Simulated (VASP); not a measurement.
Crystal: Ge.

```
CELL_PARAMETERS angstrom
4.05040 0.00000 0.00000
-2.02520 3.50775 0.00000
0.00000 0.00000 10.99336
ATOMIC_POSITIONS crystal
Ge 0.00000 0.00000 0.97745
Ge 0.00000 0.00000 0.47745
Ge 0.33333 0.66667 0.91485
Ge 0.66667 0.33333 0.41485
```

Base run:

| Item | Value |
| --- | --- |
| Program | VASP 6.6.1 |
| Functional | PBEsol |
| Potentials or basis | VASP PAW PBE potentials, release 64 (Ge_d) |
| Cutoff | 500 eV |
| k mesh | 5 × 5 × 2 |
| Occupations | fermi-dirac, width 0.1 eV |
| Spin | no spin polarisation |

Its results: band gap on the k mesh 0.79 eV; pressure -1.6 GPa; largest force 0.163 eV/Å.

Task: The run is repeated on the same cell with these changes: k mesh from 5 × 5 × 2 to 3 × 3 × 1. What comes out?

Result: Band gap on the k mesh zero (filled and empty bands touch); pressure -0.8 GPa; largest force 0.110 eV/Å.

Caveats: some runs use coarse meshes; the PAW data sets were made with another functional, which shifts forces and pressure a little; semilocal functionals underestimate gaps, and a narrow one can read as zero (at least some runs).

A k mesh can miss the band edges.

Timing: of two timed runs behind this (PBEsol single point; inputs of 4 atoms), the shorter needed 27 s of wall time and the longer 56 s, on one MPI rank of Intel Xeon (Emerald Rapids) or Intel Xeon 8481C. Launch command: `mpirun -np 1 vasp_std > vasp.out`. The hosts were shared with other jobs, which can slow a run.
